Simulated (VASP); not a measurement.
# YRe3 (Pm-3m) in VASP: a series of runs

YRe3 is run at these levels: PBE, PBEsol, LDA; tasks: single point.

Program: VASP 6.6.1. These are calculated values, not measurements. Logs are shortened: lines on timing, memory, paths and dates and some standing lists are left out, and cuts for length are marked.

**1. The cell of the first run**

Symmetry: Pm-3m, No. 221, cubic system. Conventional cell: a = 4.114 Å, b = 4.114 Å, c = 4.114 Å, α = 90.00°, β = 90.00°, γ = 90.00°. Y (site symmetry m-3m) has 12 Re at 2.91 Å within 3.8 Å. Re (site symmetry 4/mmm) has 4 Y at 2.91 Å and 8 Re at 2.91 Å within 3.8 Å.

**2. Single point, PBE (17.41 Å³/atom)**

INCAR

```
PREC = Accurate ; ENCUT = 520
EDIFF = 1E-6 ; ISMEAR = 0
SIGMA = 0.05 ; LREAL = False
LASPH = True ; NELM = 100
ALGO = Normal ; ISIF = 2
LWAVE = False ; LCHARG = False
GGA = PE ; NBANDS = 24
```

KPOINTS

```
regular mesh
0
Gamma
  8 8 8
```

POSCAR

```
YRe3
1.0
    4.1143635288      0.0000000000      0.0000000000
    0.0000000000      4.1143635288      0.0000000000
    0.0000000000      0.0000000000      4.1143635288
Y Re
1 3
Direct
    0.0000000000      0.0000000000      0.0000000000
    0.0000000000      0.5000000000      0.5000000000
    0.5000000000      0.5000000000      0.0000000000
    0.5000000000      0.0000000000      0.5000000000
```

Potentials or basis: VASP PAW PBE potentials, release 64 (Y_sv, Re).

Started as:

```console
$ cat potpaw_PBE.64/Y_sv/POTCAR potpaw_PBE.64/Re/POTCAR > POTCAR
$ mpirun -np 1 vasp_std > vasp.out
```

OUTCAR:

```text
PREC = Accurate
   ENCUT = 520
   EDIFF = 1E-6
   ISMEAR = 0
   LREAL = False
   LASPH = True
   NELM = 100
   ISIF = 2
   GGA = PE

 ion  position               nearest neighbor table
   1  0.000  0.000  0.000-   2 2.91   3 2.91   4 2.91   2 2.91   4 2.91   2 2.91   3 2.91   2 2.91
                             3 2.91   4 2.91   4 2.91   3 2.91
   2  0.000  0.500  0.500-   1 2.91   3 2.91   4 2.91   1 2.91   3 2.91   1 2.91   4 2.91   1 2.91
                             3 2.91   4 2.91   3 2.91   4 2.91
   3  0.500  0.500  0.000-   1 2.91   2 2.91   4 2.91   2 2.91   4 2.91   1 2.91   4 2.91   4 2.91
                             1 2.91   2 2.91   2 2.91   1 2.91
   4  0.500  0.000  0.500-   1 2.91   2 2.91   3 2.91   1 2.91   3 2.91   2 2.91   3 2.91   3 2.91
                             1 2.91   2 2.91   1 2.91   2 2.91

  LATTYP: Found a simple cubic cell.
 ALAT       =     4.1143635288

  Lattice vectors:

 A1 = (   4.1143635288,   0.0000000000,   0.0000000000)
 A2 = (   0.0000000000,   4.1143635288,   0.0000000000)
 A3 = (   0.0000000000,   0.0000000000,   4.1143635288)

Analysis of symmetry for initial positions (statically):
=====================================================================
 Subroutine PRICEL returns:
 Original cell was already a primitive cell.

 Routine SETGRP: Setting up the symmetry group for a
 simple cubic supercell.

 Subroutine GETGRP returns: Found 48 space group operations
 (whereof 48 operations were pure point group operations)
 out of a pool of 48 trial point group operations.

The static configuration has the point symmetry O_h .

Analysis of symmetry for dynamics (positions and initial velocities):
=====================================================================
 Subroutine PRICEL returns:
 Original cell was already a primitive cell.

 Routine SETGRP: Setting up the symmetry group for a
 simple cubic supercell.

 Subroutine GETGRP returns: Found 48 space group operations
 (whereof 48 operations were pure point group operations)
 out of a pool of 48 trial point group operations.

The dynamic configuration has the point symmetry O_h .

 Subroutine INISYM returns: Found 48 space group operations
 (whereof 48 operations are pure point group operations),
 and found     1 'primitive' translations

----------------------------------------------------------------------------------------

                                     Primitive cell

  volume of cell :      69.6479

  direct lattice vectors                    reciprocal lattice vectors
     4.114363529  0.000000000  0.000000000     0.243050959  0.000000000  0.000000000
     0.000000000  4.114363529  0.000000000     0.000000000  0.243050959  0.000000000
     0.000000000  0.000000000  4.114363529     0.000000000  0.000000000  0.243050959

  length of vectors
     4.114363529  4.114363529  4.114363529     0.243050959  0.243050959  0.243050959

  position of ions in fractional coordinates (direct lattice)
     0.000000000  0.000000000  0.000000000
     0.000000000  0.500000000  0.500000000
     0.500000000  0.500000000  0.000000000
     0.500000000  0.000000000  0.500000000

  ion indices of the primitive-cell ions
   primitive index   ion index
                 1           1
                 2           2
                 3           3
                 4           4

----------------------------------------------------------------------------------------

 KPOINTS: regular mesh

Automatic generation of k-mesh.
 Grid dimensions read from file:
 generate k-points for:    8    8    8

 Generating k-lattice:

  Cartesian coordinates                     Fractional coordinates (reciprocal lattice)
     0.030381370  0.000000000  0.000000000     0.125000000  0.000000000  0.000000000
     0.000000000  0.030381370  0.000000000     0.000000000  0.125000000  0.000000000
     0.000000000  0.000000000  0.030381370     0.000000000  0.000000000  0.125000000

  Length of vectors
     0.030381370  0.030381370  0.030381370

  Shift w.r.t. Gamma in fractional coordinates (k-lattice)
     0.000000000  0.000000000  0.000000000

 Subroutine IBZKPT returns following result:
 ===========================================

 Found     35 irreducible k-points:

 Following reciprocal coordinates:
            Coordinates               Weight
  0.000000  0.000000  0.000000      1.000000
  0.125000  0.000000  0.000000      6.000000
  0.250000  0.000000  0.000000      6.000000
  0.375000  0.000000  0.000000      6.000000
  0.500000  0.000000  0.000000      3.000000
  0.125000  0.125000  0.000000     12.000000
[... 16 lines left out ...]
  0.375000  0.375000  0.125000     24.000000
  0.500000  0.375000  0.125000     24.000000
 [... further k-points ...]
   k-points           NKPTS =     35   k-points in BZ     NKDIM =     35   number of bands    NBANDS=     24
   number of dos      NEDOS =    301   number of ions     NIONS =      4
   total plane-waves  NPLWV =  32768
   dimension x,y,z NGX =    32 NGY =   32 NGZ =   32
   dimension x,y,z NGXF=    64 NGYF=   64 NGZF=   64
   ions per type =               1   3
   NGX,Y,Z   is equivalent  to a cutoff of  12.93, 12.93, 12.93 a.u.
   NGXF,Y,Z  is equivalent  to a cutoff of  25.86, 25.86, 25.86 a.u.
 SYSTEM =  unknown system
   PREC   = accura    normal or accurate (medium, high low for compatibility)
   ISTART =      0    job   : 0-new  1-cont  2-samecut
   ICHARG =      2    charge: 1-file 2-atom 10-const
   ISPIN  =      1    spin polarized calculation?
   LNONCOLLINEAR =      F non collinear calculations
   LSORBIT =      F    spin-orbit coupling
   LASPH  =      T    aspherical Exc in radial PAW
   ENCUT  =  520.0 eV  38.22 Ry    6.18 a.u.   7.65  7.65  7.65*2*pi/ulx,y,z
   NELM   =    100;   NELMIN=  2; NELMDL= -5     # of ELM steps
   EDIFF  = 0.1E-05   stopping-criterion for ELM
   LREAL  =      F    real-space projection
   EDIFFG = 0.1E-04   stopping-criterion for IOM
   NSW    =      0    number of steps for IOM
   IBRION =     -1    ionic relax: 0-MD 1-quasi-New 2-CG
   NFREE  =      0    steps in history (QN), initial steepest desc. (CG)
   ISIF   =      2    stress and relaxation
   ISYM   =      2    0-nonsym 1-usesym 2-fastsym
   POTIM  = 0.5000    time-step for ionic-motion
   TEBEG  =    0.0;   TEEND  =   0.0 temperature during run
   PSTRESS=    0.0 pullay stress
   NELECT =      32.0000    total number of electrons
   NUPDOWN=      -1.0000    fix difference up-down
   EMIN   =  10.00;   EMAX   =-10.00  energy-range for DOS
   EFERMI =   0.00;   METHOD = LEGACY
   ISMEAR =     0;   SIGMA  =   0.05  broadening in eV -4-tet -1-fermi 0-gaus
   EFERMI_NEDOS =   21; number of points for ismear=-14 and -15
   IALGO  =     38    algorithm
   IMIX   =      4    mixing-type and parameters
     AMIX     =   0.40;   BMIX     =  1.00
     AMIX_MAG =   1.60;   BMIX_MAG =  1.00
  volume/ion in A,a.u.               =      17.41       117.50
  Fermi-wavevector in a.u.,A,eV,Ry     =   1.263249  2.387194 21.712137  1.595797
  Thomas-Fermi vector in A             =   2.396615
   LORBIT       =      0    0 simple, 1 ext, 2 COOP (PROOUT), +10 PAW based schemes
   GGA     = PE    functional components
   LHFCALC =     F    Hartree Fock is set to
   AEXX    =    0.0000 exact exchange contribution
   IVDW    =     0    specifies the selected vdW correction
   LEPSILON=     F    determine dielectric tensor
   LRPA    =     F    only Hartree local field effects (RPA)
 non-spin polarized calculation
 Gauss-broadening in eV      SIGMA  =   0.05
  energy-cutoff  :      520.00
  volume of cell :       69.65
 maximum number of plane-waves:      1924
 NGX is ok and might be reduce to    32

 number of electron      32.0000002 magnetization

 Free energy of the ion-electron system (eV)
  ---------------------------------------------------
  ext. energy  EPLUGINS =         0.00000000
  ---------------------------------------------------
  free energy    TOTEN  =       -40.84553744 eV

  energy without entropy =      -40.84042655  energy(sigma->0) =      -40.84298199

 E-fermi :   6.0650     XC(G=0): -12.6347

 val. band max:        6.0376887478   @ k =   0.5000   0.3750   0.3750
 cond. band min:       6.0698089296   @ k =   0.2500   0.2500   0.0000
 fundamental gap:      0.0321201819
 Fermi energy:         6.0650300389

 k-point     1 :       0.0000    0.0000    0.0000
  band No.  band energies     occupation
      1     -34.4244      2.00000
      2     -14.6300      2.00000
      3     -14.6300      2.00000
      4     -14.6300      2.00000
      5      -1.9116      2.00000
      6       1.1732      2.00000
[... 16 lines left out ...]
     23       9.8732      0.00000
     24      12.3540      0.00000

 k-point     2 :       0.1250    0.0000    0.0000
  band No.  band energies     occupation
      1     -34.4228      2.00000
      2     -14.6608      2.00000
      3     -14.6352      2.00000
      4     -14.6352      2.00000
      5      -1.6929      2.00000
      6       1.2964      2.00000
[... 16 lines left out ...]
     23      10.7049      0.00000
     24      12.1877      0.00000

 k-point     3 :       0.2500    0.0000    0.0000
  band No.  band energies     occupation
      1     -34.4187      2.00000
      2     -14.7339      2.00000
      3     -14.6478      2.00000
      4     -14.6478      2.00000
      5      -1.0732      2.00000
      6       1.5455      2.00000
[... 16 lines left out ...]
     23      10.5483      0.00000
     24      11.8079      0.00000
[... 514 lines left out ...]
 k-point    23 :       0.3750    0.3750    0.1250
  band No.  band energies     occupation
      1     -34.4101      2.00000
      2     -14.7716      2.00000
      3     -14.7452      2.00000
      4     -14.6897      2.00000
      5       1.0028      2.00000
      6       2.2839      2.00000
[... 16 lines left out ...]
     23      10.5186      0.00000
     24      10.8501      0.00000

 k-point    24 :       0.5000    0.3750    0.1250
  band No.  band energies     occupation
      1     -34.4095      2.00000
      2     -14.7723      2.00000
      3     -14.7519      2.00000
      4     -14.6932      2.00000
      5       1.4310      2.00000
      6       1.9461      2.00000
[... 16 lines left out ...]
     23      10.6313      0.00000
     24      10.7893      0.00000

 [... further k-points ...]
[... 5 lines left out ...]
  --------------------------------------------------------------------------------------
  -------------------------------------------------------------------------------------
  Total       -0.1843562     -0.1843562     -0.1843562      0.0000000      0.0000000     -0.0000000
  in kB       -4.2409218     -4.2409218     -4.2409218      0.0000000      0.0000000     -0.0000000
  external PRESSURE =      -4.2409218 kB  Pullay stress =       0.0000000 kB

 VOLUME and BASIS-vectors are now :
 -----------------------------------------------------------------------------
  energy-cutoff  :      520.00
  volume of cell :       69.65
      direct lattice vectors                 reciprocal lattice vectors
     4.114363529  0.000000000  0.000000000     0.243050959  0.000000000  0.000000000
     0.000000000  4.114363529  0.000000000     0.000000000  0.243050959  0.000000000
     0.000000000  0.000000000  4.114363529     0.000000000  0.000000000  0.243050959

 POSITION                                       TOTAL-FORCE (eV/Angst)
 -----------------------------------------------------------------------------------
      0.00000      0.00000      0.00000         0.000000      0.000000      0.000000
      0.00000      2.05718      2.05718         0.000000      0.000000      0.000000
      2.05718      2.05718      0.00000         0.000000      0.000000      0.000000
      2.05718      0.00000      2.05718         0.000000      0.000000      0.000000
 -----------------------------------------------------------------------------------
    total drift:                                0.000000     -0.000000     -0.000000

  FREE ENERGIE OF THE ION-ELECTRON SYSTEM (eV)
  ---------------------------------------------------
  free  energy   TOTEN  =       -40.8455374406 eV

  energy  without entropy=      -40.8404265452  energy(sigma->0) =      -40.84298199
```

Run time: 26 s. Hardware: 1 thread of Intel Xeon 6975P-C (Granite Rapids), shared host; peak memory 0.22 GiB.

Results:

* Free energy: -40.8455 eV
* Pressure: -0.4 GPa
* Band gap on the k mesh: zero (bands 16 and 17 overlap by 2.04 eV)

Levels at points of the mesh, in eV from the Fermi level:
| k point | band 13 | band 14 | band 15 | band 16 | band 17 | band 18 | band 19 | band 20 |
| --- | --- | --- | --- | --- | --- | --- | --- | --- |
| (0.00, 0.00, 0.00) | -0.56 | -0.56 | 1.75 | 1.75 | 3.17 | 3.42 | 3.42 | 3.42 |
| (0.50, 0.00, 0.00) | -1.76 | -1.76 | -0.62 | -0.28 | 0.27 | 0.64 | 0.64 | 2.11 |
| (0.50, 0.50, 0.00) | -1.72 | -1.56 | -1.54 | -0.36 | -0.09 | 0.02 | 0.02 | 0.97 |
| (0.50, 0.50, 0.50) | -0.72 | -0.72 | 0.05 | 0.05 | 0.12 | 1.76 | 1.76 | 1.76 |

Caveat: spin-orbit coupling is left out, which moves the levels of the heavy elements.

(Continued in part 2 of 3.)

The gap in the log of VASP goes by the Fermi energy; the results here count the filled bands.